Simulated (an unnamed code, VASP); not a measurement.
**LiCu: VASP beside the unnamed code**

```xyz
2
Lattice="2.5788 0.0000 0.0000 0.0000 2.5788 0.0000 0.0000 0.0000 3.8790" Properties=species:S:1:pos:R:3 pbc="T T T"
Li    1.2894    1.2894    1.9395
Cu    0.0000    0.0000    0.0000
```

Change from the starting cell: species swapped into the YbSn type (P4/mmm, No. 123).

Alike in both runs: functional PBE; k mesh 20 × 20 × 16; occupations gaussian, width 0.1 eV; no spin polarisation.

The unnamed code relaxed the structure, and its values are those at the end. VASP's run is a single point on that final structure, the one shown.

```csv
,VASP,unnamed code
version,VASP 6.6.1,unnamed code
potentials or method,"VASP PAW PBE potentials, release 64 (Li_sv, Cu_sv_GW)","scalar-relativistic, plane waves, PAW"
plane-wave cutoff (eV),880,420
valence electrons in the cell,22,22
```

```tsv
	VASP	unnamed code	unnamed code less VASP
gap on the k mesh at the Fermi level (eV)	none	none	-
pressure (GPa)	-0.2	0.0	+0.22
```

A gap of «none» marks a metal or a gap that the smearing closes. The functional is the same, so the differences come from potentials, cutoffs and numerics.

Run times:

|  | VASP | unnamed code |
| --- | --- | --- |
| wall time | not given | 135 s |
| run on | 1 core | 1 thread |
| processor | Intel Xeon Platinum 8488C (Sapphire Rapids) | Arm Neoverse V1 |
| launch command | `mpirun -np 1 vasp_std > vasp.out` | `dft run input.yaml --threads 1 --pin off --max-ram 2048MiB --backend cpu --events-out ev --progress --plain --runs-dir out` |

Each time is that of a single run on a shared host, so it is rough. The unnamed code's time covers its whole relaxation, of 10 steps. The unnamed code was a development build. These times show the scale of the cost.
